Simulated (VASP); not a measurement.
O, 2 atoms in the cell. The structure is orthorhombic, space group Imma (No. 74). Conventional cell: a = 3.114 Å, b = 3.114 Å, c = 4.404 Å, α = 90.00°, β = 90.00°, γ = 90.00°. Within 2.5 Å of O (site symmetry mm2) lie 4 O at 1.88 to 1.94 Å.  This cell differs from its parent crystal: atom 1 (O) moved by [0.0, 0.0, 0.05] A.

```yaml
Program: VASP 6.6.1
Task: electric field gradients
Functional: PBE
Potentials_or_basis: VASP PAW PBE potentials, release 64 (O)
Cutoff: 520 eV
k_mesh: 13 × 13 × 13
Occupations: fermi-dirac, width 0.03 eV
Spin: no spin polarisation
Dipole_correction: no
Further_INCAR_settings: ALGO = Normal; EDIFF = 1e-08; NBANDS = 13
```

Potentials or basis: VASP PAW PBE potentials, release 64 (O).

Run with:

```bash
$ cat potpaw_PBE.64/O/POTCAR > POTCAR
$ mpirun -np 1 vasp_std > vasp.out
```

Hardware: 1 thread of Intel Xeon 8481C (shared host).

**Question.** How long does it take, and how much memory?

**Answer.** Run time: 59 s on 1 thread of Intel Xeon 8481C, on a shared host, peak memory 0.19 GiB. Counts: scf iterations 14, k points 343.
